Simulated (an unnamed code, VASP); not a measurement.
# MoSe2 in VASP and in the unnamed code

```
CELL_PARAMETERS angstrom
3.28800 0.00000 0.00000
-1.64400 2.84749 0.00000
0.00000 0.00000 12.90000
ATOMIC_POSITIONS crystal
Mo 0.33333 0.66667 0.25000
Mo 0.66667 0.33333 0.75000
Se 0.33333 0.66667 0.62500
Se 0.66667 0.33333 0.12500
Se 0.33333 0.66667 0.87500
Se 0.66667 0.33333 0.37500
```

Alike in both runs: task relaxation of cell and atoms; functional r2SCAN; dispersion D4; k mesh 9 × 9 × 2; occupations fermi-dirac, width 0.1 eV; no spin polarisation.

|  | VASP | unnamed code |
| --- | --- | --- |
| version | VASP 6.6.1 | unnamed code |
| potentials or method | VASP PAW PBE potentials, release 64 (Mo_sv, Se), cutoff 550 eV | plane waves, PAW |
| valence electrons in the cell | 52 | 92 |

|  | VASP | unnamed code | unnamed code less VASP |
| --- | --- | --- | --- |
| relaxed volume (Å³/atom) | 20.80 | 21.05 | +0.247 |
| relaxed length of the cell vector where the two differ most in proportion (Å) | 3.310 | 3.334 | +0.0236 |

VASP's potentials were made for PBE, not for r2SCAN. VASP's potentials hold 52 valence electrons a cell and the unnamed code's 92, so a difference there can come from the potentials and not from the codes.
